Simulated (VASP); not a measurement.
# Cd (P-1) in VASP: single point with PBE

Aim: the single point of Cd with PBE.

Program: VASP 6.6.1. These are calculated values, not measurements. Logs are shortened: lines on timing, memory, paths and dates and some standing lists are left out, and cuts for length are marked.

## Step 1: The cell of the first run

The typed cell holds 2 atoms: a = 2.979 Å, b = 2.979 Å, c = 5.618 Å, α = 90.00°, β = 90.00°, γ = 120.00°.

## Step 2: Single point, PBE (atom 1 (Cd) moved by [0.11547, 0.11547, 0.11547] A)

The input, INCAR:

```
SYSTEM = Cd
PREC = Accurate ; ENCUT = 520
EDIFF = 1E-7 ; ISMEAR = -1
SIGMA = 0.05 ; LREAL = .FALSE.
LASPH = .TRUE. ; NELM = 80
ALGO = Normal ; ISIF = 2
LWAVE = .FALSE. ; LCHARG = .FALSE.
GGA = PE ; NBANDS = 19
```

The input, KPOINTS:

```
Automatic mesh
0
G
  16 16 7
  0 0 0
```

The input, POSCAR:

```
Cd
1.0
    2.9788725081      0.0000000000      0.0000000000
   -1.4894362540      2.5797792666      0.0000000000
    0.0000000000      0.0000000000      5.6176500000
Cd
2
Direct
    0.3944761432      0.7114263101      0.2705548583
    0.6666666667      0.3333333333      0.7500000000
```

Potentials or basis: VASP PAW PBE potentials, release 64 (Cd).

Launch:

```
$ cat potpaw_PBE.64/Cd/POTCAR > POTCAR
$ mpirun -np 1 vasp_std > vasp.out
```

OUTCAR:

```text
SYSTEM = Cd
   PREC = Accurate
   ENCUT = 520
   EDIFF = 1E-7
   ISMEAR = -1
   LREAL = .FALSE.
   LASPH = .TRUE.
   NELM = 80
   ISIF = 2
   GGA = PE

 ion  position               nearest neighbor table
   1  0.394  0.711  0.271-   2 3.14   2 3.18   2 3.28   2 3.34   2 3.38   2 3.48
   2  0.667  0.333  0.750-   1 3.14   1 3.18   1 3.28   1 3.34   1 3.38   1 3.48

  LATTYP: Found a hexagonal cell.
 ALAT       =     2.9788725081
 C/A-ratio  =     1.8858309594

  Lattice vectors:

 A1 = (   2.9788725081,   0.0000000000,   0.0000000000)
 A2 = (  -1.4894362540,   2.5797792666,   0.0000000000)
 A3 = (   0.0000000000,   0.0000000000,   5.6176500000)

Analysis of symmetry for initial positions (statically):
=====================================================================
 Subroutine PRICEL returns:
 Original cell was already a primitive cell.

 Routine SETGRP: Setting up the symmetry group for a
 hexagonal supercell.

 Subroutine GETGRP returns: Found  2 space group operations
 (whereof  1 operations were pure point group operations)
 out of a pool of 24 trial point group operations.

The static configuration has the point symmetry C_1 .
 The point group associated with its full space group is S_2 .

Analysis of symmetry for dynamics (positions and initial velocities):
=====================================================================
 Subroutine PRICEL returns:
 Original cell was already a primitive cell.

 Routine SETGRP: Setting up the symmetry group for a
 hexagonal supercell.

 Subroutine GETGRP returns: Found  2 space group operations
 (whereof  1 operations were pure point group operations)
 out of a pool of 24 trial point group operations.

The dynamic configuration has the point symmetry C_1 .
 The point group associated with its full space group is S_2 .

 Subroutine INISYM returns: Found  2 space group operations
 (whereof  1 operations are pure point group operations),
 and found     1 'primitive' translations

----------------------------------------------------------------------------------------

                                     Primitive cell

  volume of cell :      43.1707

  direct lattice vectors                    reciprocal lattice vectors
     2.978872508  0.000000000  0.000000000     0.335697482  0.193815032  0.000000000
    -1.489436254  2.579779267  0.000000000     0.000000000  0.387630063  0.000000000
     0.000000000  0.000000000  5.617650000     0.000000000  0.000000000  0.178010378

  length of vectors
     2.978872508  2.978872508  5.617650000     0.387630063  0.387630063  0.178010378

  position of ions in fractional coordinates (direct lattice)
     0.394476143  0.711426310  0.270554858
     0.666666667  0.333333333  0.750000000

  ion indices of the primitive-cell ions
   primitive index   ion index
                 1           1
                 2           2

----------------------------------------------------------------------------------------

 KPOINTS: Automatic mesh

Automatic generation of k-mesh.
 Grid dimensions read from file:
 generate k-points for:   16   16    7

 Generating k-lattice:

  Cartesian coordinates                     Fractional coordinates (reciprocal lattice)
     0.020981093  0.012113439  0.000000000     0.062500000 -0.000000000  0.000000000
     0.000000000  0.024226879  0.000000000     0.000000000  0.062500000  0.000000000
     0.000000000  0.000000000  0.025430054     0.000000000  0.000000000  0.142857143

  Length of vectors
     0.024226879  0.024226879  0.025430054

  Shift w.r.t. Gamma in fractional coordinates (k-lattice)
     0.000000000  0.000000000  0.000000000

 Subroutine IBZKPT returns following result:
 ===========================================

 Found    898 irreducible k-points:

 Following reciprocal coordinates:
            Coordinates               Weight
  0.000000  0.000000  0.000000      1.000000
  0.062500 -0.000000  0.000000      2.000000
  0.000000  0.062500  0.000000      2.000000
 -0.062500  0.062500  0.000000      2.000000
  0.125000 -0.000000  0.000000      2.000000
  0.000000  0.125000  0.000000      2.000000
[... 16 lines left out ...]
  0.500000 -0.000000  0.000000      1.000000
  0.000000  0.500000  0.000000      1.000000
 [... further k-points ...]
   k-points           NKPTS =    898   k-points in BZ     NKDIM =    898   number of bands    NBANDS=     19
   number of dos      NEDOS =    301   number of ions     NIONS =      2
   total plane-waves  NPLWV =  24192
   dimension x,y,z NGX =    24 NGY =   24 NGZ =   42
   dimension x,y,z NGXF=    48 NGYF=   48 NGZF=   84
   ions per type =               2
   NGX,Y,Z   is equivalent  to a cutoff of  13.39, 13.39, 12.43 a.u.
   NGXF,Y,Z  is equivalent  to a cutoff of  26.79, 26.79, 24.86 a.u.
 SYSTEM =  Cd
   PREC   = accura    normal or accurate (medium, high low for compatibility)
   ISTART =      0    job   : 0-new  1-cont  2-samecut
   ICHARG =      2    charge: 1-file 2-atom 10-const
   ISPIN  =      1    spin polarized calculation?
   LNONCOLLINEAR =      F non collinear calculations
   LSORBIT =      F    spin-orbit coupling
   LASPH  =      T    aspherical Exc in radial PAW
   ENCUT  =  520.0 eV  38.22 Ry    6.18 a.u.   5.54  5.54 10.45*2*pi/ulx,y,z
   NELM   =     80;   NELMIN=  2; NELMDL= -5     # of ELM steps
   EDIFF  = 0.1E-06   stopping-criterion for ELM
   LREAL  =      F    real-space projection
   EDIFFG = 0.1E-05   stopping-criterion for IOM
   NSW    =      0    number of steps for IOM
   IBRION =     -1    ionic relax: 0-MD 1-quasi-New 2-CG
   NFREE  =      0    steps in history (QN), initial steepest desc. (CG)
   ISIF   =      2    stress and relaxation
   ISYM   =      2    0-nonsym 1-usesym 2-fastsym
   POTIM  = 0.5000    time-step for ionic-motion
   TEBEG  =    0.0;   TEEND  =   0.0 temperature during run
   PSTRESS=    0.0 pullay stress
   NELECT =      24.0000    total number of electrons
   NUPDOWN=      -1.0000    fix difference up-down
   EMIN   =  10.00;   EMAX   =-10.00  energy-range for DOS
   EFERMI =   0.00;   METHOD = LEGACY
   ISMEAR =    -1;   SIGMA  =   0.05  broadening in eV -4-tet -1-fermi 0-gaus
   EFERMI_NEDOS =   21; number of points for ismear=-14 and -15
   IALGO  =     38    algorithm
   IMIX   =      4    mixing-type and parameters
     AMIX     =   0.40;   BMIX     =  1.00
     AMIX_MAG =   1.60;   BMIX_MAG =  1.00
  volume/ion in A,a.u.               =      21.59       145.67
  Fermi-wavevector in a.u.,A,eV,Ry     =   1.346115  2.543789 24.654109  1.812026
  Thomas-Fermi vector in A             =   2.473973
   LORBIT       =      0    0 simple, 1 ext, 2 COOP (PROOUT), +10 PAW based schemes
   GGA     = PE    functional components
   LHFCALC =     F    Hartree Fock is set to
   AEXX    =    0.0000 exact exchange contribution
   IVDW    =     0    specifies the selected vdW correction
   LEPSILON=     F    determine dielectric tensor
   LRPA    =     F    only Hartree local field effects (RPA)
 non-spin polarized calculation
  energy-cutoff  :      520.00
  volume of cell :       43.17
 maximum number of plane-waves:      1188
 NGX is ok and might be reduce to    24

 number of electron      23.9999996 magnetization

 Free energy of the ion-electron system (eV)
  ---------------------------------------------------
  ext. energy  EPLUGINS =         0.00000000
  ---------------------------------------------------
  free energy    TOTEN  =        -1.45331561 eV

  energy without entropy =       -1.44858223  energy(sigma->0) =       -1.45094892

 E-fermi :   2.9968     XC(G=0): -11.0290

 val. band max:        2.9950120076   @ k =  -0.2500   0.1875   0.1429
 cond. band min:       2.9970145097   @ k =   0.2500  -0.1875   0.1429
 fundamental gap:      0.0020025020
 Fermi energy:         2.9968301086

 k-point     1 :       0.0000    0.0000    0.0000
  band No.  band energies     occupation
      1      -6.9287      2.00000
      2      -6.6600      2.00000
      3      -6.3038      2.00000
      4      -6.2837      2.00000
      5      -6.2538      2.00000
      6      -6.2334      2.00000
[... 11 lines left out ...]
     18      18.2655      0.00000
     19      18.4155      0.00000

 k-point     2 :       0.0625   -0.0000    0.0000
  band No.  band energies     occupation
      1      -6.8898      2.00000
      2      -6.6194      2.00000
      3      -6.2967      2.00000
      4      -6.2732      2.00000
      5      -6.2672      2.00000
      6      -6.1991      2.00000
[... 11 lines left out ...]
     18      17.7984      0.00000
     19      19.2263      0.00000

 k-point     3 :       0.0000    0.0625    0.0000
  band No.  band energies     occupation
      1      -6.8868      2.00000
      2      -6.6244      2.00000
      3      -6.3173      2.00000
      4      -6.2511      2.00000
      5      -6.2454      2.00000
      6      -6.2148      2.00000
[... 11 lines left out ...]
     18      17.7891      0.00000
     19      18.9876      0.00000

 k-point     4 :      -0.0625    0.0625    0.0000
  band No.  band energies     occupation
      1      -6.8873      2.00000
      2      -6.6232      2.00000
      3      -6.3141      2.00000
      4      -6.2554      2.00000
      5      -6.2511      2.00000
      6      -6.2102      2.00000
[... 11 lines left out ...]
     18      17.7904      0.00000
     19      19.0553      0.00000

 k-point     5 :       0.1250   -0.0000    0.0000
  band No.  band energies     occupation
      1      -6.7988      2.00000
      2      -6.5345      2.00000
      3      -6.3503      2.00000
      4      -6.2835      2.00000
      5      -6.1625      2.00000
      6      -6.1002      2.00000
[... 11 lines left out ...]
     18      17.6391      0.00000
     19      18.4679      0.00000
[... 334 lines left out ...]
      2      -6.8403      2.00000
      3      -6.6591      2.00000
      4      -6.2843      2.00000
      5      -6.0343      2.00000
      6      -5.9011      2.00000
[... 11 lines left out ...]
     18      15.3137      0.00000
     19      16.4365      0.00000

 k-point    22 :      -0.4375    0.4375    0.0000
  band No.  band energies     occupation
      1      -7.0446      2.00000
      2      -6.8462      2.00000
      3      -6.6809      2.00000
      4      -6.2560      2.00000
      5      -6.0340      2.00000
      6      -5.9376      2.00000
[... 11 lines left out ...]
     18      15.1246      0.00000
     19      16.6356      0.00000

 k-point    23 :       0.5000   -0.0000    0.0000
  band No.  band energies     occupation
      1      -7.0761      2.00000
      2      -6.8798      2.00000
      3      -6.7693      2.00000
      4      -6.1860      2.00000
      5      -6.0762      2.00000
      6      -5.9891      2.00000
[... 11 lines left out ...]
     18      15.5601      0.00000
     19      15.9923      0.00000

 k-point    24 :       0.0000    0.5000    0.0000
  band No.  band energies     occupation
      1      -7.0692      2.00000
      2      -6.8625      2.00000
      3      -6.6891      2.00000
      4      -6.3036      2.00000
      5      -6.0440      2.00000
      6      -5.8764      2.00000
[... 11 lines left out ...]
     18      15.2221      0.00000
     19      16.3322      0.00000

 [... further k-points ...]

------------------------ aborting loop because EDIFF is reached ----------------------------------------

  FORCE on cell =-STRESS in cart. coord.  units (eV):
  Direction    XX          YY          ZZ          XY          YZ          ZX
  --------------------------------------------------------------------------------------
  -------------------------------------------------------------------------------------
  Total        1.1039778      1.0403556      0.7132579      0.0398319      0.0351418      0.0267608
  in kB       40.9714918     38.6103073     26.4708604      1.4782671      1.3042039      0.9931616
  external PRESSURE =      35.3508865 kB  Pullay stress =       0.0000000 kB

 VOLUME and BASIS-vectors are now :
 -----------------------------------------------------------------------------
  energy-cutoff  :      520.00
  volume of cell :       43.17
      direct lattice vectors                 reciprocal lattice vectors
     2.978872508  0.000000000  0.000000000     0.335697482  0.193815032  0.000000000
    -1.489436254  2.579779267  0.000000000     0.000000000  0.387630063  0.000000000
     0.000000000  0.000000000  5.617650000     0.000000000  0.000000000  0.178010378

 POSITION                                       TOTAL-FORCE (eV/Angst)
 -----------------------------------------------------------------------------------
      0.11547      1.83532      1.51988        -0.029206     -0.038233     -0.252962
      1.48944      0.85993      4.21324         0.029206      0.038233      0.252962
 -----------------------------------------------------------------------------------
    total drift:                               -0.000015      0.000014     -0.000042

  FREE ENERGIE OF THE ION-ELECTRON SYSTEM (eV)
  ---------------------------------------------------
  free  energy   TOTEN  =        -1.4533156053 eV

  energy  without entropy=       -1.4485822279  energy(sigma->0) =       -1.45094892
```

Wall time 5.3 min (1 thread of Intel Xeon 8259CL, shared host); peak memory 0.65 GiB.

What came out:

```
Free energy            : -1.4533 eV
Pressure               : 3.5 GPa
Largest force          : 0.257 eV/Å
Band gap on the k mesh : zero (bands 12 and 13 overlap by 3.97 eV)
```

Forces on the atoms (eV/Å):
```
Cd  -0.029 -0.038 -0.253
Cd   0.029  0.038  0.253
```

Caveat: the cell differs from its parent crystal (atom 1 (Cd) moved by [0.11547, 0.11547, 0.11547] A); the cell stands under pressure.
